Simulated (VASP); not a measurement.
# AlFe3B (Pm-3m) in VASP: a series of runs, part 3 of 3

VASP 6.6.1. Earlier steps stand in the parts before.

**5. Single point, PBE, collinear spin, ferromagnetic start**

This run uses another cell than the first one, of 11.09 Å³/atom.

Contents of INCAR:

```
PREC     = Accurate       # precision mode
ENCUT    = 520            # plane-wave cutoff, eV
EDIFF    = 1E-6           # SCF threshold, eV
ISMEAR   = 0              # smearing method
SIGMA    = 0.1            # smearing width, eV
LREAL    = False          # projectors in reciprocal space
LASPH    = True           # aspherical terms in the spheres
NELM     = 150            # most SCF steps
ALGO     = Fast           # electronic algorithm
ISIF     = 2              # what is computed and relaxed
LWAVE    = False          # write WAVECAR
LCHARG   = False          # write CHGCAR
ISPIN    = 2              # spin polarisation
MAGMOM   = 0 4 4 4 0      # initial moments
LORBIT   = 11             # projections on sites
LMAXMIX  = 4              # l up to which the mixer works
GGA      = PE             # functional
NBANDS   = 27             # bands
```

Contents of KPOINTS:

```
Automatic mesh
0
Gamma
  10 10 10
```

Contents of POSCAR:

```
AlFe3B
1.0
    3.8138213542      0.0000000000      0.0000000000
    0.0000000000      3.8138213542      0.0000000000
    0.0000000000      0.0000000000      3.8138213542
Al Fe B
1 3 1
Direct
    0.5000000000      0.5000000000      0.5000000000
    0.5000000000      0.0000000000      0.0000000000
    0.0000000000      0.5000000000      0.0000000000
    0.0000000000      0.0000000000      0.5000000000
    0.0000000000      0.0000000000      0.0000000000
```

Potentials or basis: VASP PAW PBE potentials, release 64 (Al, Fe, B).

Command:

```console
cat potpaw_PBE.64/Al/POTCAR potpaw_PBE.64/Fe/POTCAR potpaw_PBE.64/B/POTCAR > POTCAR
mpirun -np 1 vasp_std > vasp.out
```

OUTCAR:

```text
PREC = Accurate
   ENCUT = 520
   EDIFF = 1E-6
   ISMEAR = 0
   LREAL = False
   LASPH = True
   NELM = 150
   ISIF = 2
   ISPIN = 2
   LORBIT = 11
   GGA = PE

 ion  position               nearest neighbor table
   1  0.500  0.500  0.500-   2 2.70   3 2.70   4 2.70   2 2.70   3 2.70   2 2.70   4 2.70   2 2.70
                             3 2.70   4 2.70   3 2.70   4 2.70
   2  0.500  0.000  0.000-   5 1.91   5 1.91   4 2.70   1 2.70   1 2.70   4 2.70   1 2.70   3 2.70
                             1 2.70   3 2.70   4 2.70   3 2.70   4 2.70   3 2.70
   3  0.000  0.500  0.000-   5 1.91   5 1.91   4 2.70   1 2.70   1 2.70   4 2.70   2 2.70   4 2.70
                             2 2.70   4 2.70   1 2.70   2 2.70   1 2.70   2 2.70
   4  0.000  0.000  0.500-   5 1.91   5 1.91   3 2.70   1 2.70   2 2.70   3 2.70   2 2.70   1 2.70
                             3 2.70   3 2.70   1 2.70   2 2.70   2 2.70   1 2.70
   5  0.000  0.000  0.000-   2 1.91   3 1.91   4 1.91   4 1.91   3 1.91   2 1.91

  LATTYP: Found a simple cubic cell.
 ALAT       =     3.8138213542

  Lattice vectors:

 A1 = (   3.8138213542,   0.0000000000,   0.0000000000)
 A2 = (   0.0000000000,   3.8138213542,   0.0000000000)
 A3 = (   0.0000000000,   0.0000000000,   3.8138213542)

Analysis of symmetry for initial positions (statically):
=====================================================================
 Subroutine PRICEL returns:
 Original cell was already a primitive cell.

 Routine SETGRP: Setting up the symmetry group for a
 simple cubic supercell.

 Subroutine GETGRP returns: Found 48 space group operations
 (whereof 48 operations were pure point group operations)
 out of a pool of 48 trial point group operations.

The static configuration has the point symmetry O_h .

Analysis of symmetry for dynamics (positions and initial velocities):
=====================================================================
 Subroutine PRICEL returns:
 Original cell was already a primitive cell.

 Routine SETGRP: Setting up the symmetry group for a
 simple cubic supercell.

 Subroutine GETGRP returns: Found 48 space group operations
 (whereof 48 operations were pure point group operations)
 out of a pool of 48 trial point group operations.

The dynamic configuration has the point symmetry O_h .

Analysis of structural, dynamic, and magnetic symmetry:
=====================================================================
 Subroutine PRICEL returns:
 Original cell was already a primitive cell.

 Routine SETGRP: Setting up the symmetry group for a
 simple cubic supercell.

 Subroutine GETGRP returns: Found 48 space group operations
 (whereof 48 operations were pure point group operations)
 out of a pool of 48 trial point group operations.

The overall configuration has the point symmetry O_h .

 Subroutine INISYM returns: Found 48 space group operations
 (whereof 48 operations are pure point group operations),
 and found     1 'primitive' translations

----------------------------------------------------------------------------------------

                                     Primitive cell

  volume of cell :      55.4729

  direct lattice vectors                    reciprocal lattice vectors
     3.813821354  0.000000000  0.000000000     0.262204206  0.000000000  0.000000000
     0.000000000  3.813821354  0.000000000     0.000000000  0.262204206  0.000000000
     0.000000000  0.000000000  3.813821354     0.000000000  0.000000000  0.262204206

  length of vectors
[... 95 lines left out ...]
   ISYM   =      2    0-nonsym 1-usesym 2-fastsym
   POTIM  = 0.5000    time-step for ionic-motion
   TEBEG  =    0.0;   TEEND  =   0.0 temperature during run
   PSTRESS=    0.0 pullay stress
   NELECT =      30.0000    total number of electrons
   NUPDOWN=      -1.0000    fix difference up-down
   EMIN   =  10.00;   EMAX   =-10.00  energy-range for DOS
   EFERMI =   0.00;   METHOD = LEGACY
   ISMEAR =     0;   SIGMA  =   0.10  broadening in eV -4-tet -1-fermi 0-gaus
   EFERMI_NEDOS =   21; number of points for ismear=-14 and -15
   IALGO  =     68    algorithm
   IMIX   =      4    mixing-type and parameters
     AMIX     =   0.40;   BMIX     =  1.00
     AMIX_MAG =   1.60;   BMIX_MAG =  1.00
  volume/ion in A,a.u.               =      11.09        74.87
  Fermi-wavevector in a.u.,A,eV,Ry     =   1.333792  2.520502 24.204794  1.779002
  Thomas-Fermi vector in A             =   2.462623
   LORBIT       =     11    0 simple, 1 ext, 2 COOP (PROOUT), +10 PAW based schemes
   GGA     = PE    functional components
   LHFCALC =     F    Hartree Fock is set to
   AEXX    =    0.0000 exact exchange contribution
   IVDW    =     0    specifies the selected vdW correction
   LEPSILON=     F    determine dielectric tensor
   LRPA    =     F    only Hartree local field effects (RPA)
 spin polarized calculation
 RMM-DIIS sequential band-by-band and
 Gauss-broadening in eV      SIGMA  =   0.10
  energy-cutoff  :      520.00
  volume of cell :       55.47
 maximum number of plane-waves:      1510
   NGX = 15   NGY = 15   NGZ = 15

 number of electron      30.0000000 magnetization      12.0000000

 number of electron      29.9999956 magnetization       4.0972714

 Free energy of the ion-electron system (eV)
  ---------------------------------------------------
  ext. energy  EPLUGINS =         0.00000000
  ---------------------------------------------------
  free energy    TOTEN  =       -35.91863973 eV

  energy without entropy =      -35.90031655  energy(sigma->0) =      -35.90947814

 E-fermi :   6.6378     XC(G=0): -12.2831

 val. band max:        6.6317581277   @ k =   0.5000   0.5000   0.0000
 cond. band min:       6.6429510520   @ k =   0.4000   0.1000   0.1000
 fundamental gap:      0.0111929243
 Fermi energy:         6.6377517368

 spin component 1

 k-point     1 :       0.0000    0.0000    0.0000
  band No.  band energies     occupation
      1      -4.1477      1.00000
      2      -0.0653      1.00000
      3       3.1175      1.00000
      4       3.1175      1.00000
      5       3.1175      1.00000
      6       3.3178      1.00000
[... 709 lines left out ...]
     26      15.3534      0.00000
     27      15.9220      0.00000

 [... further k-points ...]

 spin component 2

 k-point     1 :       0.0000    0.0000    0.0000
  band No.  band energies     occupation
      1      -4.1750      1.00000
      2       0.1409      1.00000
      3       4.1790      1.00000
      4       4.1790      1.00000
      5       4.2999      1.00000
      6       4.2999      1.00000
[... 709 lines left out ...]
     26      15.5744      0.00000
     27      16.1422      0.00000

 [... further k-points ...]

------------------------ aborting loop because EDIFF is reached ----------------------------------------

  FORCE on cell =-STRESS in cart. coord.  units (eV):
  Direction    XX          YY          ZZ          XY          YZ          ZX
  --------------------------------------------------------------------------------------
  -------------------------------------------------------------------------------------
  Total        0.1505602      0.1505602      0.1505602     -0.0000000     -0.0000000      0.0000000
  in kB        4.3485039      4.3485039      4.3485039     -0.0000000     -0.0000000      0.0000000
  external PRESSURE =       4.3485039 kB  Pullay stress =       0.0000000 kB

 VOLUME and BASIS-vectors are now :
 -----------------------------------------------------------------------------
  energy-cutoff  :      520.00
  volume of cell :       55.47
      direct lattice vectors                 reciprocal lattice vectors
     3.813821354  0.000000000  0.000000000     0.262204206  0.000000000  0.000000000
     0.000000000  3.813821354  0.000000000     0.000000000  0.262204206  0.000000000
     0.000000000  0.000000000  3.813821354     0.000000000  0.000000000  0.262204206

 POSITION                                       TOTAL-FORCE (eV/Angst)
 -----------------------------------------------------------------------------------
      1.90691      1.90691      1.90691         0.000000      0.000000      0.000000
      1.90691      0.00000      0.00000         0.000000      0.000000      0.000000
      0.00000      1.90691      0.00000         0.000000      0.000000      0.000000
      0.00000      0.00000      1.90691         0.000000      0.000000      0.000000
      0.00000      0.00000      0.00000         0.000000      0.000000      0.000000
 -----------------------------------------------------------------------------------
    total drift:                               -0.000000      0.000000     -0.000000

  FREE ENERGIE OF THE ION-ELECTRON SYSTEM (eV)
  ---------------------------------------------------
  free  energy   TOTEN  =       -35.9186397331 eV

  energy  without entropy=      -35.9003165506  energy(sigma->0) =      -35.90947814

 total charge

# of ion       s       p       d       tot
------------------------------------------
    1        0.389   0.353   0.000   0.742
    2        0.448   0.610   6.408   7.467
    3        0.448   0.610   6.408   7.467
    4        0.448   0.610   6.408   7.467
    5        0.815   1.320   0.000   2.134
--------------------------------------------------
tot          2.548   3.504  19.225  25.278

 magnetization (x)

# of ion       s       p       d       tot
------------------------------------------
    1       -0.018  -0.048   0.000  -0.066
    2       -0.005  -0.024   1.501   1.472
    3       -0.005  -0.024   1.501   1.472
    4       -0.005  -0.024   1.501   1.472
    5       -0.020  -0.111   0.000  -0.131
--------------------------------------------------
tot         -0.053  -0.229   4.502   4.219
```

Run time: 82 s. Hardware: 1 thread of Intel Xeon 6975P-C (Granite Rapids), shared host; peak memory 0.26 GiB.

Results:

- Free energy: -35.9186 eV
- Pressure: 0.4 GPa
- Net moment: 4.10 μB per cell
- Site moments: Al -0.07; Fe +1.47; B -0.13 μB
- Valence electrons inside the program's atomic spheres: Al 0.74; Fe 7.47; B 2.13

Levels at points of the mesh, in eV from the Fermi level:
Spin up:
| k point | band 15 | band 16 | band 17 | band 18 | band 19 | band 20 |
| --- | --- | --- | --- | --- | --- | --- |
| (0.00, 0.00, 0.00) | -1.01 | -0.26 | -0.17 | -0.17 | -0.17 | 4.59 |
| (0.50, 0.00, 0.00) | -1.08 | -0.86 | -0.17 | 1.95 | 1.95 | 4.08 |
| (0.50, 0.50, 0.00) | -1.23 | -1.10 | -0.83 | 0.39 | 0.39 | 3.82 |
| (0.50, 0.50, 0.50) | -1.33 | -1.33 | -0.31 | -0.31 | -0.31 | 2.21 |
Spin down:
```tsv
k point	band 11	band 12	band 13	band 14	band 15	band 16
(0.00, 0.00, 0.00)	0.15	0.15	0.23	0.23	0.23	1.23
(0.50, 0.00, 0.00)	-0.49	-0.18	0.09	0.22	0.22	0.49
(0.50, 0.50, 0.00)	-0.69	-0.69	-0.35	-0.01	0.39	0.77
(0.50, 0.50, 0.50)	-0.96	-0.74	-0.74	-0.74	0.65	0.65
```

**6. Summary**

```tsv
task	level	spin	cell	k mesh	cutoff (eV)	gap on the mesh (eV)	pressure (GPa)	moment (μB)
single point	PBE	collinear, ferromagnetic start	a = 3.822 Å, 5 atoms	6 × 6 × 6	520	none	-0.8	4.11
single point	r2SCAN	off	a = 3.822 Å, 5 atoms	10 × 10 × 10	520	none	-12.0	-
relaxation of cell and atoms	PBE	off	relaxed from a = 3.822 Å, 5 atoms	10 × 10 × 10	600	none	0.0	-
single point	PBE	collinear, ferromagnetic start	a = 3.814 Å, 5 atoms	10 × 10 × 10	520	none	0.4	4.10
```

Alike in all rows: potentials or basis VASP PAW PBE potentials, release 64 (Al, Fe, B); smearing gaussian 0.1 eV.

Caveats: the cell stands under tension (at least some runs); the PAW data sets were made with another functional, which shifts forces and pressure a little (at least some runs).

Absolute energies hang on the potentials; compare differences alone.
